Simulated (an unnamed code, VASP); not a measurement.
**TePb: VASP beside the unnamed code**

```
Pb Te
1.0
     3.98821    0.00000    0.00000
     0.00000    3.98821    0.00000
     0.00000    0.00000    3.98821
Pb Te
1 1
Direct
  0.00000 0.00000 0.00000
  0.50000 0.50000 0.50000
```

Alike in both runs: functional r2SCAN; k mesh 10 × 10 × 10; occupations gaussian, width 0.1 eV; no spin polarisation.

The unnamed code relaxed the structure, and its values are those at the end. VASP's run is a single point on that final structure, the one shown.

```csv
,VASP,unnamed code
version,VASP 6.6.1,unnamed code
potentials or method,"VASP PAW PBE potentials, release 64 (Pb_d, Te), cutoff 520 eV","scalar-relativistic, plane waves, PAW"
valence electrons in the cell,20,30
```

```tsv
	VASP	unnamed code	unnamed code less VASP
gap on the k mesh at the Fermi level (eV)	none	none	-
pressure (GPa)	0.0	0.0	0.00
```

VASP's potentials were made for PBE, not for r2SCAN. A gap of «none» marks a metal or a gap that the smearing closes. VASP's potentials hold 20 valence electrons a cell and the unnamed code's 30, so a difference there can come from the potentials and not from the codes.

Spin-orbit coupling is off throughout.

How long it took:

|  | VASP | unnamed code |
| --- | --- | --- |
| wall time | not given | 9.8 s |
| run on | 1 core | 1 thread |
| processor | Intel Xeon 6975P-C (Granite Rapids) | virtual AMD Turin (Zen 5) |
| launch command | `mpirun -np 1 vasp_std > vasp.out` | `dft run input.yaml --threads 1 --pin off --max-ram 2560MiB --backend cpu --events-out ev --progress --plain --runs-dir out` |

Each run was timed once on a shared host, so it is rough. The unnamed code's time covers its whole relaxation, of 2 steps. The unnamed code was a development build.
